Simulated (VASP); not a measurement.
LiF, 2 atoms in the cell. Symmetry: Fm-3m, No. 225, cubic system. Conventional cell: a = 3.743 Å, b = 3.743 Å, c = 3.743 Å, α = 90.00°, β = 90.00°, γ = 90.00°. Within 2.5 Å of Li (site symmetry m-3m) lie 6 F at 1.87 Å. F (site symmetry m-3m) has 6 Li at 1.87 Å within 2.5 Å. 

* Program: VASP 6.6.1
* Task: single point
* Functional: LDA
* Potentials or basis: VASP PAW LDA potentials, release 64 (Li_sv, F)
* Cutoff: 750 eV
* k mesh: 10 × 10 × 10
* Occupations: gaussian, width 0.01 eV
* Spin: no spin polarisation
* Dipole correction: no
* Further INCAR settings: ALGO = Normal; EDIFF = 1e-06; NBANDS = 12

Potentials or basis: VASP PAW LDA potentials, release 64 (Li_sv, F).

Command:

```bash
$ cat potpaw_LDA.64/Li_sv/POTCAR potpaw_LDA.64/F/POTCAR > POTCAR
$ mpirun -np 1 vasp_std > vasp.out
```

Hardware: 1 thread of Intel Xeon 8481C, on a shared host.

Task: How long does it take, and how much memory?

Result: Run time: 6.3 s on 1 thread of Intel Xeon 8481C (shared host), peak memory 0.13 GiB. Counts: scf iterations 11, k points 47.
